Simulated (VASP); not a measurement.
Write the native input for VASP 6.6.1 that does the following.

```
Task                               : single point
Functional                         : HSE06
Potentials or basis                : VASP PAW PBE potentials, release 64 (W_sv, Se)
Cutoff                             : 520 eV
k mesh                             : 6 × 6 × 1
Occupations                        : fermi-dirac, width 0.02 eV
Spin                               : no spin polarisation
Dipole correction                  : yes
Grid for exact exchange (PRECFOCK) : Normal
Further INCAR settings             : ALGO = Normal; EDIFF = 1e-07; NBANDS = 20
Share of exact exchange            : 0.25
Screening parameter                : 0.2079 1/Å
```

The system is WSe2, a slab with vacuum.

```
CELL_PARAMETERS angstrom
3.28635 0.00000 0.00000
-1.64317 2.84606 0.00000
0.00000 0.00000 31.23778
ATOMIC_POSITIONS crystal
W 0.33333 0.66667 0.28811
Se 0.66667 0.33333 0.34129
Se 0.66667 0.33333 0.23493
```

These files were run (other wordings do the same):

POSCAR

```
WSe2
1.0
    3.2863482767      0.0000000000      0.0000000000
   -1.6431741383      2.8460610933      0.0000000000
    0.0000000000      0.0000000000     31.2377754424
W Se
1 2
Direct
    0.3333333333      0.6666666667      0.2881127056
    0.6666666667      0.3333333333      0.3412943964
    0.6666666667      0.3333333333      0.2349310148
```

INCAR.step1

```
SYSTEM = WSe2
  PREC = Accurate
  ENCUT = 520
  EDIFF = 1E-5
  ISMEAR = -1
  SIGMA = 0.02
  LREAL = .False.
  LASPH = .True.
  NELM = 80
  ALGO = Normal
  ISIF = 2
  LWAVE = .True.
  LDIPOL = .True.
  IDIPOL = 3
  DIPOL = 0.5 0.5 0.288
  GGA = PE
  NBANDS = 20
```

INCAR.step2

```
SYSTEM = WSe2
  PREC = Accurate
  ENCUT = 520
  EDIFF = 1E-7
  ISMEAR = -1
  SIGMA = 0.02
  LREAL = .False.
  LASPH = .True.
  NELM = 80
  ALGO = Normal
  ISIF = 2
  LWAVE = .False.
  LCHARG = .True.
  LDIPOL = .True.
  IDIPOL = 3
  DIPOL = 0.5 0.5 0.288
  GGA = PE
  LHFCALC = .True.
  HFSCREEN = 0.2079
  PRECFOCK = Normal
  LELF = .True.
  LVHAR = .True.
  LVACPOTAV = .True.
  ISTART = 1
  NBANDS = 20
```

KPOINTS

```
regular mesh
0
Gamma
  6 6 1
  0 0 0
```

Potentials or basis: VASP PAW PBE potentials, release 64 (W_sv, Se).

Run with:

```bash
$ cat potpaw_PBE.64/W_sv/POTCAR potpaw_PBE.64/Se/POTCAR > POTCAR
$ cp INCAR.step1 INCAR
$ mpirun -np 1 vasp_std > vasp.out
$ cp INCAR.step2 INCAR
$ mpirun -np 1 vasp_std > vasp.out
```

Results of the run:

```
Largest force          : 0.032 eV/Å
Band gap on the k mesh : 2.08 eV
```

Caveat: the PAW data sets were made with another functional, which shifts forces and pressure a little; spin-orbit coupling is left out, which moves the levels of the heavy elements.

It took 47 min on 1 thread of Intel(R) Xeon(R) Platinum 8375C CPU @ 2.90GHz (Ice Lake) (shared host), peak memory 0.56 GiB.
